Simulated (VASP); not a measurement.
# Fe (P6/mmm) in VASP: notebook

Runs on Fe. Level: PBEsol. Tasks: single point.

Program: VASP 6.6.1. These are calculated values, not measurements. Logs are shortened: lines on timing, memory, paths and dates and some standing lists are left out, and cuts for length are marked.

### Step 1. The cell of the first run

It takes space group P6/mmm (No. 191, hexagonal). The conventional cell has a = 3.809 Å, b = 3.809 Å, c = 2.393 Å, α = 90.00°, β = 90.00°, γ = 120.00°. Fe (site symmetry 6/mmm) has 14 Fe at 2.39 to 2.50 Å within 3.2 Å. Within 2.9 Å of Fe (site symmetry -6m2) lie 11 Fe at 2.20 to 2.50 Å.

This isn't the form of Fe at room conditions, which is bcc.

### Step 2. Single point, PBEsol

Contents of INCAR:

```
SYSTEM = Fe
ALGO     = Normal         ! electronic algorithm
EDIFF    = 1E-6           ! SCF threshold, eV
ENCUT    = 520            ! plane-wave cutoff, eV
GGA      = PS             ! functional
ISIF     = 2              ! what is computed and relaxed
ISMEAR   = -1             ! smearing method
LASPH    = .True.         ! aspherical terms in the spheres
LCHARG   = .False.        ! write CHGCAR
LREAL    = .False.        ! projectors in reciprocal space
LWAVE    = .False.        ! write WAVECAR
NBANDS   = 19             ! bands
NELM     = 60             ! most SCF steps
PREC     = Accurate       ! precision mode
SIGMA    = 0.1            ! smearing width, eV
```

Contents of KPOINTS:

```
k-points
0
Gamma
  9 9 13
  0 0 0
```

Contents of POSCAR:

```
Fe
1.0
    3.8094953719      0.0000000000      0.0000000000
   -1.9047476859      3.2991197677      0.0000000000
    0.0000000000      0.0000000000      2.3929989098
Fe
3
Direct
    1.0000000000      1.0000000000      0.0000000000
    0.3333333333      0.6666666667      0.5000000000
    0.6666666667      0.3333333333      0.5000000000
```

Potentials or basis: VASP PAW PBE potentials, release 64 (Fe).

On the command line:

```
$ cat potpaw_PBE.64/Fe/POTCAR > POTCAR
$ mpirun -np 1 vasp_std > vasp.out
```

OUTCAR:

```text
SYSTEM = Fe
   EDIFF = 1E-6
   ENCUT = 520
   GGA = PS
   ISIF = 2
   ISMEAR = -1
   LASPH = .True.
   LREAL = .False.
   NELM = 60
   PREC = Accurate

 ion  position               nearest neighbor table
   1  0.000  0.000  0.000-   2 2.50   3 2.50   2 2.50   3 2.50   3 2.50   3 2.50   2 2.50   2 2.50
                             3 2.50   3 2.50   2 2.50   2 2.50
   2  0.333  0.667  0.500-   3 2.20   3 2.20   3 2.20   1 2.50   1 2.50   1 2.50   1 2.50   1 2.50
                             1 2.50
   3  0.667  0.333  0.500-   2 2.20   2 2.20   2 2.20   1 2.50   1 2.50   1 2.50   1 2.50   1 2.50
                             1 2.50

  LATTYP: Found a hexagonal cell.
 ALAT       =     3.8094953719
 C/A-ratio  =     0.6281669030

  Lattice vectors:

 A1 = (   3.8094953719,   0.0000000000,   0.0000000000)
 A2 = (  -1.9047476859,   3.2991197677,   0.0000000000)
 A3 = (   0.0000000000,   0.0000000000,   2.3929989098)

Analysis of symmetry for initial positions (statically):
=====================================================================
 Subroutine PRICEL returns:
 Original cell was already a primitive cell.

 Routine SETGRP: Setting up the symmetry group for a
 hexagonal supercell.

 Subroutine GETGRP returns: Found 24 space group operations
 (whereof 24 operations were pure point group operations)
 out of a pool of 24 trial point group operations.

The static configuration has the point symmetry D_6h.

Analysis of symmetry for dynamics (positions and initial velocities):
=====================================================================
 Subroutine PRICEL returns:
 Original cell was already a primitive cell.

 Routine SETGRP: Setting up the symmetry group for a
 hexagonal supercell.

 Subroutine GETGRP returns: Found 24 space group operations
 (whereof 24 operations were pure point group operations)
 out of a pool of 24 trial point group operations.

The dynamic configuration has the point symmetry D_6h.

 Subroutine INISYM returns: Found 24 space group operations
 (whereof 24 operations are pure point group operations),
 and found     1 'primitive' translations

----------------------------------------------------------------------------------------

                                     Primitive cell

  volume of cell :      30.0752

  direct lattice vectors                    reciprocal lattice vectors
     3.809495372  0.000000000  0.000000000     0.262501960  0.151555577  0.000000000
    -1.904747686  3.299119768  0.000000000     0.000000000  0.303111154  0.000000000
     0.000000000  0.000000000  2.392998910     0.000000000  0.000000000  0.417885690

  length of vectors
     3.809495372  3.809495372  2.392998910     0.303111154  0.303111154  0.417885690

  position of ions in fractional coordinates (direct lattice)
     0.000000000  0.000000000  0.000000000
     0.333333333  0.666666667  0.500000000
     0.666666667  0.333333333  0.500000000

  ion indices of the primitive-cell ions
   primitive index   ion index
                 1           1
                 2           2
                 3           3

----------------------------------------------------------------------------------------

 KPOINTS: k-points

Automatic generation of k-mesh.
 Grid dimensions read from file:
 generate k-points for:    9    9   13

 Generating k-lattice:

  Cartesian coordinates                     Fractional coordinates (reciprocal lattice)
     0.029166884  0.016839509  0.000000000     0.111111111  0.000000000  0.000000000
     0.000000000  0.033679017  0.000000000     0.000000000  0.111111111  0.000000000
     0.000000000  0.000000000  0.032145053     0.000000000  0.000000000  0.076923077

  Length of vectors
     0.033679017  0.033679017  0.032145053

  Shift w.r.t. Gamma in fractional coordinates (k-lattice)
     0.000000000  0.000000000  0.000000000

 Subroutine IBZKPT returns following result:
 ===========================================

 Found     84 irreducible k-points:

 Following reciprocal coordinates:
            Coordinates               Weight
  0.000000  0.000000  0.000000      1.000000
  0.111111  0.000000  0.000000      6.000000
  0.222222  0.000000  0.000000      6.000000
  0.333333 -0.000000  0.000000      6.000000
  0.444444  0.000000  0.000000      6.000000
  0.111111  0.111111  0.000000      6.000000
[... 16 lines left out ...]
  0.333333  0.222222  0.076923     24.000000
  0.333333  0.333333  0.076923      4.000000
 [... further k-points ...]
   k-points           NKPTS =     84   k-points in BZ     NKDIM =     84   number of bands    NBANDS=     19
   number of dos      NEDOS =    301   number of ions     NIONS =      3
   total plane-waves  NPLWV =  14112
   dimension x,y,z NGX =    28 NGY =   28 NGZ =   18
   dimension x,y,z NGXF=    56 NGYF=   56 NGZF=   36
   ions per type =               3
   NGX,Y,Z   is equivalent  to a cutoff of  12.22, 12.22, 12.50 a.u.
   NGXF,Y,Z  is equivalent  to a cutoff of  24.44, 24.44, 25.01 a.u.
 SYSTEM =  Fe
   PREC   = accura    normal or accurate (medium, high low for compatibility)
   ISTART =      0    job   : 0-new  1-cont  2-samecut
   ICHARG =      2    charge: 1-file 2-atom 10-const
   ISPIN  =      1    spin polarized calculation?
   LNONCOLLINEAR =      F non collinear calculations
   LSORBIT =      F    spin-orbit coupling
   LASPH  =      T    aspherical Exc in radial PAW
   ENCUT  =  520.0 eV  38.22 Ry    6.18 a.u.   7.08  7.08  4.45*2*pi/ulx,y,z
   NELM   =     60;   NELMIN=  2; NELMDL= -5     # of ELM steps
   EDIFF  = 0.1E-05   stopping-criterion for ELM
   LREAL  =      F    real-space projection
   EDIFFG = 0.1E-04   stopping-criterion for IOM
   NSW    =      0    number of steps for IOM
   IBRION =     -1    ionic relax: 0-MD 1-quasi-New 2-CG
   NFREE  =      0    steps in history (QN), initial steepest desc. (CG)
   ISIF   =      2    stress and relaxation
   ISYM   =      2    0-nonsym 1-usesym 2-fastsym
   POTIM  = 0.5000    time-step for ionic-motion
   TEBEG  =    0.0;   TEEND  =   0.0 temperature during run
   PSTRESS=    0.0 pullay stress
   NELECT =      24.0000    total number of electrons
   NUPDOWN=      -1.0000    fix difference up-down
   EMIN   =  10.00;   EMAX   =-10.00  energy-range for DOS
   EFERMI =   0.00;   METHOD = LEGACY
   ISMEAR =    -1;   SIGMA  =   0.10  broadening in eV -4-tet -1-fermi 0-gaus
   EFERMI_NEDOS =   21; number of points for ismear=-14 and -15
   IALGO  =     38    algorithm
   IMIX   =      4    mixing-type and parameters
     AMIX     =   0.40;   BMIX     =  1.00
     AMIX_MAG =   1.60;   BMIX_MAG =  1.00
  volume/ion in A,a.u.               =      10.03        67.65
  Fermi-wavevector in a.u.,A,eV,Ry     =   1.518481  2.869512 31.372085  2.305783
  Thomas-Fermi vector in A             =   2.627596
   LORBIT       =      0    0 simple, 1 ext, 2 COOP (PROOUT), +10 PAW based schemes
   GGA     = PS    functional components
   LHFCALC =     F    Hartree Fock is set to
   AEXX    =    0.0000 exact exchange contribution
   IVDW    =     0    specifies the selected vdW correction
   LEPSILON=     F    determine dielectric tensor
   LRPA    =     F    only Hartree local field effects (RPA)
 non-spin polarized calculation
  energy-cutoff  :      520.00
  volume of cell :       30.08
 maximum number of plane-waves:       828
   NGX = 15   NGY = 15   NGZ =  9

 number of electron      24.0000013 magnetization

 Free energy of the ion-electron system (eV)
  ---------------------------------------------------
  ext. energy  EPLUGINS =         0.00000000
  ---------------------------------------------------
  free energy    TOTEN  =       -26.34499134 eV

  energy without entropy =      -26.17261207  energy(sigma->0) =      -26.25880171

 E-fermi :   7.0713     XC(G=0): -14.0346

 val. band max:        7.0675421692   @ k =   0.4444   0.0000   0.1538
 cond. band min:       7.0747865229   @ k =   0.2222   0.1111   0.2308
 fundamental gap:      0.0072443538
 Fermi energy:         7.0713166132

 k-point     1 :       0.0000    0.0000    0.0000
  band No.  band energies     occupation
      1      -2.1023      2.00000
      2       2.4427      2.00000
      3       4.0794      2.00000
      4       4.0794      2.00000
      5       4.1099      2.00000
      6       4.1099      2.00000
[... 11 lines left out ...]
     18      15.2089      0.00000
     19      15.2108      0.00000

 k-point     2 :       0.1111    0.0000    0.0000
  band No.  band energies     occupation
      1      -1.9096      2.00000
      2       2.4829      2.00000
      3       3.5502      2.00000
      4       3.7993      2.00000
      5       4.1423      2.00000
      6       4.5962      2.00000
[... 11 lines left out ...]
     18      13.3630      0.00000
     19      16.2813      0.00000

 k-point     3 :       0.2222    0.0000    0.0000
  band No.  band energies     occupation
      1      -1.3492      2.00000
      2       2.4488      2.00000
      3       3.0812      2.00000
      4       3.6967      2.00000
      5       3.7387      2.00000
      6       4.7601      2.00000
[... 11 lines left out ...]
     18      11.6473      0.00000
     19      16.3294      0.00000

 k-point     4 :       0.3333   -0.0000    0.0000
  band No.  band energies     occupation
      1      -0.4780      2.00000
      2       2.0933      2.00000
      3       2.7069      2.00000
      4       3.5434      2.00000
      5       3.7491      2.00000
      6       4.5640      2.00000
[... 11 lines left out ...]
     18      10.0676      0.00000
     19      16.2847      0.00000

 k-point     5 :       0.4444    0.0000    0.0000
  band No.  band energies     occupation
      1       0.5887      2.00000
      2       1.6430      2.00000
      3       1.9989      2.00000
      4       3.8450      2.00000
      5       3.8651      2.00000
      6       4.2336      2.00000
[... 11 lines left out ...]
     18       8.6514      0.00000
     19      16.2658      0.00000

 k-point     6 :       0.1111    0.1111    0.0000
  band No.  band energies     occupation
      1      -1.5333      2.00000
      2       2.4974      2.00000
      3       3.2502      2.00000
      4       3.3748      2.00000
      5       4.3039      2.00000
      6       4.6053      2.00000
[... 11 lines left out ...]
     18      11.7706      0.00000
     19      17.3119      0.00000

 k-point     7 :       0.2222    0.1111    0.0000
  band No.  band energies     occupation
      1      -0.8203      2.00000
      2       2.2561      2.00000
      3       2.8082      2.00000
      4       3.3826      2.00000
      5       4.1082      2.00000
      6       4.6996      2.00000
[... 11 lines left out ...]
     18      10.3579      0.00000
     19      17.1191      0.00000

 k-point     8 :       0.3333    0.1111    0.0000
  band No.  band energies     occupation
      1       0.1377      2.00000
      2       1.8602      2.00000
      3       2.2707      2.00000
      4       3.6786      2.00000
      5       3.9912      2.00000
      6       4.4553      2.00000
[... 256 lines left out ...]
 k-point    20 :       0.3333    0.1111    0.0769
  band No.  band energies     occupation
      1       0.2816      2.00000
      2       1.9706      2.00000
      3       2.3658      2.00000
      4       3.7182      2.00000
      5       3.9875      2.00000
      6       4.5190      2.00000
[... 11 lines left out ...]
     18       9.3812      0.00000
     19      17.0316      0.00000

 k-point    21 :       0.4444    0.1111    0.0769
  band No.  band energies     occupation
      1       1.1733      2.00000
      2       1.4385      2.00000
      3       2.0140      2.00000
      4       3.9749      2.00000
      5       4.0750      2.00000
      6       4.1888      2.00000
[... 11 lines left out ...]
     18       8.6126      0.00000
     19      16.9924      0.00000

 k-point    22 :       0.2222    0.2222    0.0769
  band No.  band energies     occupation
      1       0.1187      2.00000
      2       2.0228      2.00000
      3       2.4595      2.00000
      4       3.6546      2.00000
      5       4.2585      2.00000
      6       4.6863      2.00000
[... 11 lines left out ...]
     18       9.2491      0.00000
     19      18.8826      0.00000

 k-point    23 :       0.3333    0.2222    0.0769
  band No.  band energies     occupation
      1       0.9673      2.00000
      2       1.7000      2.00000
      3       2.0795      2.00000
      4       4.0011      2.00000
      5       4.1745      2.00000
      6       4.4806      2.00000
[... 11 lines left out ...]
     18       8.4133      0.00000
     19      18.7838      0.00000

 k-point    24 :       0.3333    0.3333    0.0769
  band No.  band energies     occupation
      1       1.2588      2.00000
      2       1.8061      2.00000
      3       1.8061      2.00000
      4       4.1691      2.00000
      5       4.1691      2.00000
      6       4.5693      2.00000
[... 11 lines left out ...]
     18       8.0281      0.00014
     19      20.8802      0.00000

 [... further k-points ...]

------------------------ aborting loop because EDIFF is reached ----------------------------------------

  FORCE on cell =-STRESS in cart. coord.  units (eV):
  Direction    XX          YY          ZZ          XY          YZ          ZX
  --------------------------------------------------------------------------------------
  -------------------------------------------------------------------------------------
  Total       -0.0758854     -0.0758854     -0.0437240     -0.0000000     -0.0000000     -0.0000000
  in kB       -4.0425974     -4.0425974     -2.3292866     -0.0000000     -0.0000000     -0.0000000
  external PRESSURE =      -3.4714938 kB  Pullay stress =       0.0000000 kB

 VOLUME and BASIS-vectors are now :
 -----------------------------------------------------------------------------
  energy-cutoff  :      520.00
  volume of cell :       30.08
      direct lattice vectors                 reciprocal lattice vectors
     3.809495372  0.000000000  0.000000000     0.262501960  0.151555577  0.000000000
    -1.904747686  3.299119768  0.000000000     0.000000000  0.303111154  0.000000000
     0.000000000  0.000000000  2.392998910     0.000000000  0.000000000  0.417885690

 POSITION                                       TOTAL-FORCE (eV/Angst)
 -----------------------------------------------------------------------------------
      0.00000      0.00000      0.00000        -0.000000      0.000000      0.000000
     -0.00000      2.19941      1.19650        -0.000000      0.000000     -0.000000
      1.90475      1.09971      1.19650         0.000000     -0.000000      0.000000
 -----------------------------------------------------------------------------------
    total drift:                               -0.000000      0.000000     -0.000000

  FREE ENERGIE OF THE ION-ELECTRON SYSTEM (eV)
  ---------------------------------------------------
  free  energy   TOTEN  =       -26.3449913446 eV

  energy  without entropy=      -26.1726120690  energy(sigma->0) =      -26.25880171
```

It took 36 s on 1 thread of Intel Xeon 8259CL, shared host; peak memory 0.16 GiB.

Results:

```
Free energy            : -26.3450 eV
Pressure               : -0.3 GPa
Band gap on the k mesh : zero (bands 12 and 13 overlap by 1.49 eV)
```

Stress tensor (GPa, compression positive):
```
-0.40  0.00  0.00
 0.00 -0.40  0.00
 0.00  0.00 -0.23
```

Caveat: the PAW data sets were made with another functional, which shifts forces and pressure a little; the run has no spin polarisation.

(Continued in part 2 of 2.)
